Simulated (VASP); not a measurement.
Here is a VASP 6.6.1 calculation.

File INCAR:

```
PREC = Accurate
ENCUT = 520
EDIFF = 1E-7
ISMEAR = -1
SIGMA = 0.05
LREAL = Auto
LASPH = True
NELM = 60
ALGO = Normal
ISIF = 2
LWAVE = False
LCHARG = False
GGA = RE
NBANDS = 84
```

KPOINTS

```
regular mesh
0
Gamma
  4 4 3
```

POSCAR

```
Ta3AsAu2O13
1.0
    5.4387464049      0.0002771999     -0.0081604709
   -2.0298231029      5.6467495162     -0.0068182264
   -0.7336554397     -1.8864136433      8.5567278032
Ta As Au O
3 1 2 13
Direct
    0.3781379863      0.5882527264      0.6002544680
    0.4615311806      0.2699979507      0.1867063700
    0.7049387302      0.8697667707      0.0276072775
    0.9826673649      0.9824659304      0.6524957672
    0.1037238186      0.5405204422      0.1739658298
    0.6665810014      0.3233879312      0.8093624637
    0.0556779261      0.0373165510      0.1380974050
    0.9828763717      0.0177745823      0.8477912737
    0.1116801415      0.2685841122      0.6113655273
    0.1642075359      0.8116189650      0.5849115050
    0.4296351236      0.5361334459      0.0696549994
    0.9104329206      0.6154129520      0.9838471427
    0.6042184983      0.1595875395      0.9873884410
    0.5495706158      0.9879062886      0.2065614677
    0.3077483390      0.4515760639      0.3496400998
    0.7951731220      0.5019609874      0.2853398382
    0.6678523248      0.8728634033      0.5498755834
    0.4719147201      0.7171078983      0.8168550289
    0.6514422784      0.4477554588      0.6182895117
```

Potentials or basis: VASP PAW PBE potentials, release 64 (Ta_pv, As, Au, O).

Launch:

```sh
$ cat potpaw_PBE.64/Ta_pv/POTCAR potpaw_PBE.64/As/POTCAR potpaw_PBE.64/Au/POTCAR potpaw_PBE.64/O/POTCAR > POTCAR
$ mpirun -np 1 vasp_std > vasp.out
```

(1) Estimate the pressure.

(2) Estimate the largest force.

## Answers

(1) 0.9 GPa.

(2) 0.395 eV/Å.

Caveat: the PAW data sets were made with another functional, which shifts forces and pressure a little.

Cost: the revPBE single point behind this (19 atoms in its input) took 10 min (wall time) on one MPI rank of Intel Xeon 6975P-C (Granite Rapids). The host was shared with other jobs.
